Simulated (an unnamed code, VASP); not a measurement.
Two plane-wave programs on MgCd3Se4

```
Mg Cd Se
1.0
    -3.07580    3.07580    6.14815
     3.07580   -3.07580    6.14815
     3.07580    3.07580   -6.14815
Mg Cd Se
1 3 4
Direct
  0.00000 0.00000 0.00000
  0.25000 0.75000 0.50000
  0.75000 0.25000 0.50000
  0.50000 0.50000 0.00000
  0.87825 0.36637 0.00000
  0.36637 0.87825 0.00000
  0.12175 0.12175 0.48812
  0.63363 0.63363 0.51188
```

Alike in both runs: task relaxation of cell and atoms; functional PBE; k mesh 6 × 6 × 6; occupations gaussian, width 0.02 eV; no spin polarisation.

|  | VASP | unnamed code |
| --- | --- | --- |
| version | VASP 6.6.1 | unnamed code |
| potentials or method | VASP PAW PBE potentials, release 64 (Mg, Cd, Se) | scalar-relativistic, plane waves, PAW |
| plane-wave cutoff (eV) | 600 | 420 |
| valence electrons in the cell | 62 | 134 |

VASP gave:

* gap on the k mesh at the Fermi level, each at its own relaxed structure (eV): 0.98
* relaxed volume (Å³/atom): 29.09
* relaxed length of the cell vector where the two differ most in proportion (Å): 7.533

Task: Which values does the unnamed code return?

Result: gap on the k mesh at the Fermi level, each at its own relaxed structure (eV): 0.99; relaxed volume (Å³/atom): 28.99; relaxed length of the cell vector where the two differ most in proportion (Å): 7.524.

VASP's potentials hold 62 valence electrons a cell and the unnamed code's 134, so a difference there can come from the potentials and not from the codes.

Run times:

- unnamed code: 256 s of wall time on 1 thread of an Arm Neoverse V1, started by `dft run input.yaml --threads 1 --pin off --max-ram 2560MiB --backend cpu --events-out ev --progress --plain --runs-dir out`.

Each time is that of a single run on a host shared with other jobs, which can slow it. The unnamed code's time covers its whole relaxation, of 4 steps. The unnamed code was a development build. These times show the scale of the cost.
